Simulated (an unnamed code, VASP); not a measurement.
Two plane-wave programs on C

File INCAR:

```
PREC = Accurate ; ENCUT = 600
EDIFF = 1E-6 ; ISMEAR = 0
SIGMA = 0.15 ; LREAL = False
LASPH = True ; NELM = 120
ALGO = Normal ; ISIF = 2
LWAVE = False ; LCHARG = False
NBANDS = 11 ; GGA_COMPAT = False
```

File KPOINTS:

```
Automatic mesh
0
Gamma
  24 24 6
```

The input POSCAR:

```
C
1.0
    2.4561701622      0.0000000000      0.0000000000
   -1.2280850811      2.2334610443      0.0000000000
    0.0000000000      0.0000000000      8.5238033600
C
2
Direct
    0.3333333333      0.6666666667      0.0000000000
    0.6666666667      0.3333333333      0.0000000000
```

Input for the unnamed code:

```yaml
crystal:
  lattice:
    - [2.4561701622, 0.0, 0.0]
    - [-1.2280850811, 2.2334610443, 0.0]
    - [0.0, 0.0, 8.52380336]
  atoms:
    - { symbol: C, position: [0.3333333333, 0.6666666667, 0.0] }
    - { symbol: C, position: [0.6666666667, 0.3333333333, 0.0] }
basis:
  ecutwfc: 420
kpoints:
  mp_grid: { grid: [24, 24, 6] }
hamiltonian:
  xc: lda
scf:
  occupations: { method: gaussian, width: 0.15 }
output:
  forces: true
  stress: true
  eigenvalues: true
```

Change from the starting cell: strain +0.0500 x Voigt [0, 1, 0, 0, 0, 0], atoms carried along.

Alike in both runs: task single point; functional LDA; k mesh 24 × 24 × 6; occupations gaussian, width 0.15 eV; no spin polarisation.

|  | VASP | unnamed code |
| --- | --- | --- |
| version | VASP 6.6.1 | unnamed code |
| potentials or method | VASP PAW LDA potentials, release 64 (C) | scalar-relativistic, plane waves, PAW |
| plane-wave cutoff (eV) | 600 | 420 |
| valence electrons in the cell | 8 | 8 |

```tsv
	VASP	unnamed code	unnamed code less VASP
gap on the k mesh at the Fermi level (eV)	0.59	0.59	-0.002
least direct gap on the mesh (eV)	0.59	0.59	-0.001
rms of the force components (eV/Å)	0.133	0.126	-0.0063
```

LDA's correlation is that of Perdew and Zunger in VASP and of Perdew and Wang (1992) in the unnamed code. Atom by atom the forces differ by 0.006 eV/Å (rms over components).

Cost of the runs:

|  | unnamed code | VASP |
| --- | --- | --- |
| wall time | 25 s | not given |
| run on | 1 thread | 1 core |
| processor | Intel Xeon at 2.5 GHz (Skylake/Cascade Lake) | virtual AMD Turin |
| launch command | `dft run input.yaml --threads 1 --pin off --max-ram 2560MiB --backend cpu --events-out ev --progress --plain --runs-dir out` | `mpirun -np 1 vasp_std > vasp.out` |

Each run was timed once on a shared host, so it is rough. A run may also have computed things that aren't shown. The unnamed code was a development build. These times show the scale of the cost.
